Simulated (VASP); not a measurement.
# ScAl3 (Pm-3m) in VASP: single point with PBEsol

Aim: the single point of ScAl3 with PBEsol.

All numbers are computed with VASP 6.6.1; they aren't measurements. Logs are shortened: lines on timing, memory, paths and dates and some standing lists are left out, and cuts for length are marked.

## (1) The cell of the first run

It takes space group Pm-3m (No. 221, cubic). The conventional cell has a = 4.071 Å, b = 4.071 Å, c = 4.071 Å, α = 90.00°, β = 90.00°, γ = 90.00°. Within 3.8 Å of Sc (site symmetry m-3m) lie 12 Al at 2.88 Å. Al (site symmetry 4/mmm) has 4 Sc at 2.88 Å and 8 Al at 2.88 Å within 3.8 Å.

## (2) Single point, PBEsol

INCAR reads:

```
PREC = Accurate ; ENCUT = 500
EDIFF = 1E-6 ; ISMEAR = 0
SIGMA = 0.1 ; LREAL = F
LASPH = T ; NELM = 120
ALGO = Normal ; ISIF = 2
LWAVE = F ; LCHARG = T
GGA = PS ; LELF = T
LVHAR = T ; NBANDS = 18
GGA_COMPAT = F
```

KPOINTS reads:

```
regular mesh
0
Gamma
  10 10 10
```

POSCAR reads:

```
ScAl3
1.0
    4.0712516507      0.0000000000      0.0000000000
    0.0000000000      4.0712516507      0.0000000000
    0.0000000000      0.0000000000      4.0712516507
Sc Al
1 3
Direct
    0.0000000000      0.0000000000      0.0000000000
    0.5000000000      0.0000000000      0.5000000000
    0.0000000000      0.5000000000      0.5000000000
    0.5000000000      0.5000000000      0.0000000000
```

Potentials or basis: VASP PAW PBE potentials, release 64 (Sc_sv, Al).

Started as:

```console
$ cat potpaw_PBE.64/Sc_sv/POTCAR potpaw_PBE.64/Al/POTCAR > POTCAR
$ mpirun -np 1 vasp_std > vasp.out
```

OUTCAR:

```text
PREC = Accurate
   ENCUT = 500
   EDIFF = 1E-6
   ISMEAR = 0
   LREAL = F
   LASPH = T
   NELM = 120
   ISIF = 2
   GGA = PS

 ion  position               nearest neighbor table
   1  0.000  0.000  0.000-   2 2.88   3 2.88   4 2.88   2 2.88   3 2.88   3 2.88   4 2.88   3 2.88
                             2 2.88   4 2.88   2 2.88   4 2.88
   2  0.500  0.000  0.500-   1 2.88   3 2.88   4 2.88   1 2.88   4 2.88   3 2.88   4 2.88   4 2.88
                             1 2.88   3 2.88   1 2.88   3 2.88
   3  0.000  0.500  0.500-   1 2.88   2 2.88   4 2.88   1 2.88   4 2.88   1 2.88   2 2.88   1 2.88
                             2 2.88   4 2.88   4 2.88   2 2.88
   4  0.500  0.500  0.000-   1 2.88   2 2.88   3 2.88   2 2.88   3 2.88   1 2.88   2 2.88   2 2.88
                             1 2.88   3 2.88   3 2.88   1 2.88

  LATTYP: Found a simple cubic cell.
 ALAT       =     4.0712516507

  Lattice vectors:

 A1 = (   4.0712516507,   0.0000000000,   0.0000000000)
 A2 = (   0.0000000000,   4.0712516507,   0.0000000000)
 A3 = (   0.0000000000,   0.0000000000,   4.0712516507)

Analysis of symmetry for initial positions (statically):
=====================================================================
 Subroutine PRICEL returns:
 Original cell was already a primitive cell.

 Routine SETGRP: Setting up the symmetry group for a
 simple cubic supercell.

 Subroutine GETGRP returns: Found 48 space group operations
 (whereof 48 operations were pure point group operations)
 out of a pool of 48 trial point group operations.

The static configuration has the point symmetry O_h .

Analysis of symmetry for dynamics (positions and initial velocities):
=====================================================================
 Subroutine PRICEL returns:
 Original cell was already a primitive cell.

 Routine SETGRP: Setting up the symmetry group for a
 simple cubic supercell.

 Subroutine GETGRP returns: Found 48 space group operations
 (whereof 48 operations were pure point group operations)
 out of a pool of 48 trial point group operations.

The dynamic configuration has the point symmetry O_h .

 Subroutine INISYM returns: Found 48 space group operations
 (whereof 48 operations are pure point group operations),
 and found     1 'primitive' translations

----------------------------------------------------------------------------------------

                                     Primitive cell

  volume of cell :      67.4814

  direct lattice vectors                    reciprocal lattice vectors
     4.071251651  0.000000000  0.000000000     0.245624709  0.000000000  0.000000000
     0.000000000  4.071251651  0.000000000     0.000000000  0.245624709  0.000000000
     0.000000000  0.000000000  4.071251651     0.000000000  0.000000000  0.245624709

  length of vectors
     4.071251651  4.071251651  4.071251651     0.245624709  0.245624709  0.245624709

  position of ions in fractional coordinates (direct lattice)
     0.000000000  0.000000000  0.000000000
     0.500000000  0.000000000  0.500000000
     0.000000000  0.500000000  0.500000000
     0.500000000  0.500000000  0.000000000

  ion indices of the primitive-cell ions
   primitive index   ion index
                 1           1
                 2           2
                 3           3
                 4           4

----------------------------------------------------------------------------------------

 KPOINTS: regular mesh

Automatic generation of k-mesh.
 Grid dimensions read from file:
 generate k-points for:   10   10   10

 Generating k-lattice:

  Cartesian coordinates                     Fractional coordinates (reciprocal lattice)
     0.024562471  0.000000000  0.000000000     0.100000000  0.000000000  0.000000000
     0.000000000  0.024562471  0.000000000     0.000000000  0.100000000  0.000000000
     0.000000000  0.000000000  0.024562471     0.000000000  0.000000000  0.100000000

  Length of vectors
     0.024562471  0.024562471  0.024562471

  Shift w.r.t. Gamma in fractional coordinates (k-lattice)
     0.000000000  0.000000000  0.000000000

 Subroutine IBZKPT returns following result:
 ===========================================

 Found     56 irreducible k-points:

 Following reciprocal coordinates:
            Coordinates               Weight
  0.000000  0.000000  0.000000      1.000000
  0.100000  0.000000  0.000000      6.000000
  0.200000  0.000000  0.000000      6.000000
  0.300000  0.000000  0.000000      6.000000
  0.400000  0.000000  0.000000      6.000000
  0.500000  0.000000  0.000000      3.000000
[... 16 lines left out ...]
  0.200000  0.100000  0.100000     24.000000
  0.300000  0.100000  0.100000     24.000000
 [... further k-points ...]
   k-points           NKPTS =     56   k-points in BZ     NKDIM =     56   number of bands    NBANDS=     18
   number of dos      NEDOS =    301   number of ions     NIONS =      4
   total plane-waves  NPLWV =  27000
   dimension x,y,z NGX =    30 NGY =   30 NGZ =   30
   dimension x,y,z NGXF=    60 NGYF=   60 NGZF=   60
   ions per type =               1   3
   NGX,Y,Z   is equivalent  to a cutoff of  12.25, 12.25, 12.25 a.u.
   NGXF,Y,Z  is equivalent  to a cutoff of  24.50, 24.50, 24.50 a.u.
 SYSTEM =  unknown system
   PREC   = accura    normal or accurate (medium, high low for compatibility)
   ISTART =      0    job   : 0-new  1-cont  2-samecut
   ICHARG =      2    charge: 1-file 2-atom 10-const
   ISPIN  =      1    spin polarized calculation?
   LNONCOLLINEAR =      F non collinear calculations
   LSORBIT =      F    spin-orbit coupling
   LASPH  =      T    aspherical Exc in radial PAW
   ENCUT  =  500.0 eV  36.75 Ry    6.06 a.u.   7.42  7.42  7.42*2*pi/ulx,y,z
   NELM   =    120;   NELMIN=  2; NELMDL= -5     # of ELM steps
   EDIFF  = 0.1E-05   stopping-criterion for ELM
   LREAL  =      F    real-space projection
   EDIFFG = 0.1E-04   stopping-criterion for IOM
   NSW    =      0    number of steps for IOM
   IBRION =     -1    ionic relax: 0-MD 1-quasi-New 2-CG
   NFREE  =      0    steps in history (QN), initial steepest desc. (CG)
   ISIF   =      2    stress and relaxation
   ISYM   =      2    0-nonsym 1-usesym 2-fastsym
   POTIM  = 0.5000    time-step for ionic-motion
   TEBEG  =    0.0;   TEEND  =   0.0 temperature during run
   PSTRESS=    0.0 pullay stress
   NELECT =      20.0000    total number of electrons
   NUPDOWN=      -1.0000    fix difference up-down
   EMIN   =  10.00;   EMAX   =-10.00  energy-range for DOS
   EFERMI =   0.00;   METHOD = LEGACY
   ISMEAR =     0;   SIGMA  =   0.10  broadening in eV -4-tet -1-fermi 0-gaus
   EFERMI_NEDOS =   21; number of points for ismear=-14 and -15
   IALGO  =     38    algorithm
   IMIX   =      4    mixing-type and parameters
     AMIX     =   0.40;   BMIX     =  1.00
     AMIX_MAG =   1.60;   BMIX_MAG =  1.00
  volume/ion in A,a.u.               =      16.87       113.85
  Fermi-wavevector in a.u.,A,eV,Ry     =   1.091500  2.062635 16.209589  1.191371
  Thomas-Fermi vector in A             =   2.227746
   LORBIT       =      0    0 simple, 1 ext, 2 COOP (PROOUT), +10 PAW based schemes
   GGA     = PS    functional components
   LHFCALC =     F    Hartree Fock is set to
   AEXX    =    0.0000 exact exchange contribution
   IVDW    =     0    specifies the selected vdW correction
   LEPSILON=     F    determine dielectric tensor
   LRPA    =     F    only Hartree local field effects (RPA)
 non-spin polarized calculation
 Gauss-broadening in eV      SIGMA  =   0.10
  energy-cutoff  :      500.00
  volume of cell :       67.48
 maximum number of plane-waves:      1743
 NGX is ok and might be reduce to    30

 number of electron      19.9999997 magnetization

 Free energy of the ion-electron system (eV)
  ---------------------------------------------------
  ext. energy  EPLUGINS =         0.00000000
  ---------------------------------------------------
  free energy    TOTEN  =       -20.76618961 eV

  energy without entropy =      -20.76065599  energy(sigma->0) =      -20.76342280

 E-fermi :   7.3247     XC(G=0): -10.5466

 val. band max:        7.3212320619   @ k =   0.3000   0.0000   0.0000
 cond. band min:       7.3582297285   @ k =   0.5000   0.3000   0.2000
 fundamental gap:      0.0369976666
 Fermi energy:         7.3246694208

 k-point     1 :       0.0000    0.0000    0.0000
  band No.  band energies     occupation
      1     -41.3890      2.00000
      2     -20.1923      2.00000
      3     -20.1923      2.00000
      4     -20.1923      2.00000
      5      -2.7745      2.00000
      6       4.6720      2.00000
[... 10 lines left out ...]
     17      12.6780      0.00000
     18      12.6780      0.00000

 k-point     2 :       0.1000    0.0000    0.0000
  band No.  band energies     occupation
      1     -41.3889      2.00000
      2     -20.1957      2.00000
      3     -20.1920      2.00000
      4     -20.1920      2.00000
      5      -2.6812      2.00000
      6       3.9024      2.00000
[... 10 lines left out ...]
     17      12.7544      0.00000
     18      12.7544      0.00000

 k-point     3 :       0.2000    0.0000    0.0000
  band No.  band energies     occupation
      1     -41.3885      2.00000
      2     -20.2045      2.00000
      3     -20.1914      2.00000
      4     -20.1914      2.00000
      5      -2.4042      2.00000
      6       2.7441      2.00000
[... 10 lines left out ...]
     17      12.6184      0.00000
     18      12.7476      0.00000

 k-point     4 :       0.3000    0.0000    0.0000
  band No.  band energies     occupation
      1     -41.3881      2.00000
      2     -20.2154      2.00000
      3     -20.1905      2.00000
      4     -20.1905      2.00000
      5      -1.9538      2.00000
      6       1.5994      2.00000
[... 10 lines left out ...]
     17      12.0612      0.00000
     18      13.2190      0.00000

 k-point     5 :       0.4000    0.0000    0.0000
  band No.  band energies     occupation
      1     -41.3877      2.00000
      2     -20.2242      2.00000
      3     -20.1898      2.00000
      4     -20.1898      2.00000
      5      -1.3597      2.00000
      6       0.5726      2.00000
[... 10 lines left out ...]
     17      11.5807      0.00000
     18      12.7091      0.00000

 k-point     6 :       0.5000    0.0000    0.0000
  band No.  band energies     occupation
      1     -41.3876      2.00000
      2     -20.2275      2.00000
      3     -20.1895      2.00000
      4     -20.1895      2.00000
      5      -0.8812      2.00000
      6      -0.0521      2.00000
[... 10 lines left out ...]
     17      11.3999      0.00000
     18      12.5933      0.00000

 k-point     7 :       0.1000    0.1000    0.0000
  band No.  band energies     occupation
      1     -41.3887      2.00000
      2     -20.1956      2.00000
      3     -20.1952      2.00000
      4     -20.1918      2.00000
      5      -2.5884      2.00000
      6       3.8280      2.00000
[... 10 lines left out ...]
     17      12.8595      0.00000
     18      13.1766      0.00000

 k-point     8 :       0.2000    0.1000    0.0000
  band No.  band energies     occupation
      1     -41.3884      2.00000
      2     -20.2042      2.00000
      3     -20.1946      2.00000
      4     -20.1911      2.00000
      5      -2.3132      2.00000
      6       2.8113      2.00000
[... 10 lines left out ...]
     17      12.6394      0.00000
     18      12.8644      0.00000
[... 229 lines left out ...]
     17      11.7442      0.00000
     18      13.2327      0.00000

 k-point    20 :       0.5000    0.4000    0.0000
  band No.  band energies     occupation
      1     -41.3863      2.00000
      2     -20.2230      2.00000
      3     -20.2194      2.00000
      4     -20.1871      2.00000
      5       0.2138      2.00000
      6       1.3087      2.00000
[... 10 lines left out ...]
     17      12.0859      0.00000
     18      12.9635      0.00000

 k-point    21 :       0.5000    0.5000    0.0000
  band No.  band energies     occupation
      1     -41.3862      2.00000
      2     -20.2226      2.00000
      3     -20.2226      2.00000
      4     -20.1868      2.00000
      5       0.5167      2.00000
      6       1.6747      2.00000
[... 10 lines left out ...]
     17      12.7104      0.00000
     18      12.7478      0.00000

 k-point    22 :       0.1000    0.1000    0.1000
  band No.  band energies     occupation
      1     -41.3886      2.00000
      2     -20.1955      2.00000
      3     -20.1949      2.00000
      4     -20.1949      2.00000
      5      -2.4963      2.00000
      6       3.8901      2.00000
[... 10 lines left out ...]
     17      12.9076      0.00000
     18      12.9663      0.00000

 k-point    23 :       0.2000    0.1000    0.1000
  band No.  band energies     occupation
      1     -41.3882      2.00000
      2     -20.2039      2.00000
      3     -20.1945      2.00000
      4     -20.1942      2.00000
      5      -2.2228      2.00000
      6       2.8770      2.00000
[... 10 lines left out ...]
     17      12.3802      0.00000
     18      12.7780      0.00000

 k-point    24 :       0.3000    0.1000    0.1000
  band No.  band energies     occupation
      1     -41.3878      2.00000
      2     -20.2146      2.00000
      3     -20.1936      2.00000
      4     -20.1933      2.00000
      5      -1.7785      2.00000
      6       1.7540      2.00000
[... 10 lines left out ...]
     17      12.1972      0.00000
     18      12.9852      0.00000

 [... further k-points ...]
[... 5 lines left out ...]
  --------------------------------------------------------------------------------------
  -------------------------------------------------------------------------------------
  Total        0.0369485      0.0369485      0.0369485      0.0000000      0.0000000     -0.0000000
  in kB        0.8772507      0.8772507      0.8772507      0.0000000      0.0000000     -0.0000000
  external PRESSURE =       0.8772507 kB  Pullay stress =       0.0000000 kB

 VOLUME and BASIS-vectors are now :
 -----------------------------------------------------------------------------
  energy-cutoff  :      500.00
  volume of cell :       67.48
      direct lattice vectors                 reciprocal lattice vectors
     4.071251651  0.000000000  0.000000000     0.245624709  0.000000000  0.000000000
     0.000000000  4.071251651  0.000000000     0.000000000  0.245624709  0.000000000
     0.000000000  0.000000000  4.071251651     0.000000000  0.000000000  0.245624709

 POSITION                                       TOTAL-FORCE (eV/Angst)
 -----------------------------------------------------------------------------------
      0.00000      0.00000      0.00000         0.000000      0.000000      0.000000
      2.03563      0.00000      2.03563         0.000000      0.000000      0.000000
      0.00000      2.03563      2.03563         0.000000      0.000000      0.000000
      2.03563      2.03563      0.00000         0.000000      0.000000      0.000000
 -----------------------------------------------------------------------------------
    total drift:                                0.000000     -0.000000      0.000000

  FREE ENERGIE OF THE ION-ELECTRON SYSTEM (eV)
  ---------------------------------------------------
  free  energy   TOTEN  =       -20.7661896132 eV

  energy  without entropy=      -20.7606559872  energy(sigma->0) =      -20.76342280
```

Run time: 54 s. Hardware: 1 thread of Intel Xeon Platinum 8259CL at 2.50GHz (Skylake/Cascade Lake), shared host; peak memory 0.2 GiB.

Results:

| Property | Result |
| --- | --- |
| Free energy | -20.7662 eV |
| Pressure | 0.1 GPa |
| Band gap on the k mesh | zero (bands 10 and 11 overlap by 3.91 eV) |

Caveat: the PAW data sets were made with another functional, which shifts forces and pressure a little.

The gap in the log of VASP goes by the Fermi energy; the results here count the filled bands.